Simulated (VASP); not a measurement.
A run of VASP 6.6.1:

INCAR

```
PREC = Accurate ; ENCUT = 520
EDIFF = 1E-6 ; ISMEAR = 0
SIGMA = 0.03 ; LREAL = Auto
LASPH = True ; NELM = 120
ALGO = Normal ; ISIF = 2
LWAVE = False ; LCHARG = True
LDIPOL = True ; IDIPOL = 3
DIPOL = 0.5 0.5 0.267 ; GGA = PE
IVDW = 12 ; LELF = True
LVHAR = True ; LVACPOTAV = True
NBANDS = 152 ; GGA_COMPAT = False
NELMDL = -8
```

KPOINTS

```
Automatic mesh
0
Gamma
  1 1 1
```

Contents of POSCAR:

```
Si48H20CO
1.0
    7.6805938572      7.6805938572      0.0000000000
   -7.6805938572      7.6805938572      0.0000000000
    0.0000000000      0.0000000000     23.4276500000
Si H O C
48 20 1 1
Direct
    0.6840152400      0.3149178100      0.4107913000
    0.8152328300      0.6871980000      0.4088243800
    0.0415818400      0.9589506300      0.4435223200
    0.3134523900      0.1844124100      0.4089175500
    0.9603910600      0.5401769000      0.4379237700
    0.1946158400      0.8059790100      0.4180560300
    0.4585110700      0.0379956200      0.4384910600
    0.5372261900      0.4631507800      0.4388337600
    0.8738047400      0.3882606100      0.3771490500
    0.8917811500      0.8765455500      0.3790246600
    0.1239674100      0.1084630600      0.3788618000
    0.3884091500      0.3746745100      0.3764177200
    0.1118274300      0.6271956700      0.3760978400
    0.3727541400      0.8882162000      0.3755587000
    0.6104644300      0.1248623800      0.3776966300
    0.6254083300      0.6117265200      0.3761620900
   -0.0000567300      0.2483351200      0.3254035400
    0.0004978000      0.7504870200      0.3124044700
    0.2496124500     -0.0000742800      0.3121332400
    0.5005055600      0.2502440700      0.3117967700
    0.2494456600      0.5000293700      0.3243290000
    0.4999909300      0.7504721100      0.3240739200
    0.7513480500      0.0001605700      0.3255624300
    0.7499233400      0.4998841600      0.3115506300
    0.8731036500      0.1267383200      0.2650040800
    0.8770340700      0.6245608400      0.2564448700
    0.1231465200      0.8768942600      0.2560654400
    0.3758626900      0.1234098400      0.2564050000
    0.1260450000      0.3722493000      0.2650653700
    0.3731760300      0.6266267400      0.2645300200
    0.6278697500      0.8740292400      0.2650144900
    0.6239675600      0.3761936000      0.2557633200
    0.7515786400      0.2484249200      0.2022647200
    0.7489180200      0.7513708800      0.2024972500
   -0.0043788800      0.0042918700      0.2025850800
    0.2486791400      0.2511953400      0.2024925900
    0.0039020300      0.4960987100      0.2028814700
    0.2509751600      0.7489803300      0.2024247400
    0.5039349000     -0.0038591300      0.2028663200
    0.4959824800      0.5039434400      0.2025449800
    0.8750000000      0.3750000000      0.1455075500
    0.8750000000      0.8750000000      0.1455075500
    0.1250000000      0.1250000000      0.1455075500
    0.3750000000      0.3750000000      0.1455075500
    0.1250000000      0.6250000000      0.1455075500
    0.3750000000      0.8750000000      0.1455075500
    0.6250000000      0.1250000000      0.1455075500
    0.6250000000      0.6250000000      0.1455075500
    0.9516281900      0.2983718100      0.1067115100
    0.7983718100      0.4516281900      0.1067115100
    0.9516281900      0.7983718100      0.1067115100
    0.7983718100      0.9516281900      0.1067115100
    0.2016281900      0.0483718100      0.1067115100
    0.0483718100      0.2016281900      0.1067115100
    0.4516281900      0.2983718100      0.1067115100
    0.2983718100      0.4516281900      0.1067115100
    0.2016281900      0.5483718100      0.1067115100
    0.0483718100      0.7016281900      0.1067115100
    0.4516281900      0.7983718100      0.1067115100
    0.2983718100      0.9516281900      0.1067115100
    0.7016281900      0.0483718100      0.1067115100
    0.5483718100      0.2016281900      0.1067115100
    0.7016281900      0.5483718100      0.1067115100
    0.5483718100      0.7016281900      0.1067115100
    0.3264418200      0.6862658900      0.4838468700
    0.1296843100      0.6313331700      0.5256779100
    0.1214296800      0.7916652800      0.5444897700
    0.2404940200      0.6969200600      0.5753450500
    0.2640628500      0.7499276500      0.4906378300
    0.1828684300      0.7131906500      0.5377769600
```

Potentials or basis: VASP PAW PBE potentials, release 64 (Si, H, O, C).

Run with:

```console
$ cat potpaw_PBE.64/Si/POTCAR potpaw_PBE.64/H/POTCAR potpaw_PBE.64/O/POTCAR potpaw_PBE.64/C/POTCAR > POTCAR
$ mpirun -np 1 vasp_gam > vasp.out
```

Hardware: 1 thread of Oxide Virtual Turin-like Processor, with other jobs on the host.

How long does it take, and how much memory?

Wall time 38 min on 1 thread of Oxide Virtual Turin-like Processor, on a shared host, peak memory 2 GiB. Counts: scf iterations 32, k points 1.
